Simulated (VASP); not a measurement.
**As: single point with HSE06**

As:

```
As
1.0
     1.87990    1.08536    3.51583
    -1.87990    1.08536    3.51583
     0.00000   -2.17072    3.51583
As
2
Direct
  0.22710 0.22710 0.22710
  0.77290 0.77290 0.77290
```

```json
{
  "Program": "VASP 6.6.1",
  "Task": "single point",
  "Functional": "HSE06",
  "Potentials or basis": "VASP PAW PBE potentials, release 64 (As)",
  "Cutoff": "520 eV",
  "k mesh": "6 × 6 × 6",
  "Occupations": "gaussian, width 0.03 eV",
  "Spin": "non-collinear spin, zero start, spin-orbit coupling",
  "Starting moments": "[[0.0, 0.0, 0.0], [0.0, 0.0, 0.0]] μB"
}
```

The pressure is 0.0 GPa, the largest force is 0.194 eV/Å and the net moment is 0.00 μB per cell. The valence electrons inside the program's atomic spheres are As 2.74.

Forces in eV/Å, atoms in the order of the input:
```
As   0.000  0.000 -0.194
As   0.000  0.000  0.194
```

Stress tensor (GPa, compression positive):
```
 0.13  0.00  0.00
 0.00  0.13  0.00
 0.00  0.00 -0.31
```

Moments on the atoms (μB; x, y, z):
```
As  0.00 0.00 0.00
As  0.00 0.00 0.00
```

Run time: 55 min on 4 MPI ranks on Intel(R) Xeon(R) Platinum 8488C (Sapphire Rapids), on a shared host, peak memory 0.44 GiB a rank.

Caveat: the PAW data sets were made with another functional, which shifts forces and pressure a little.
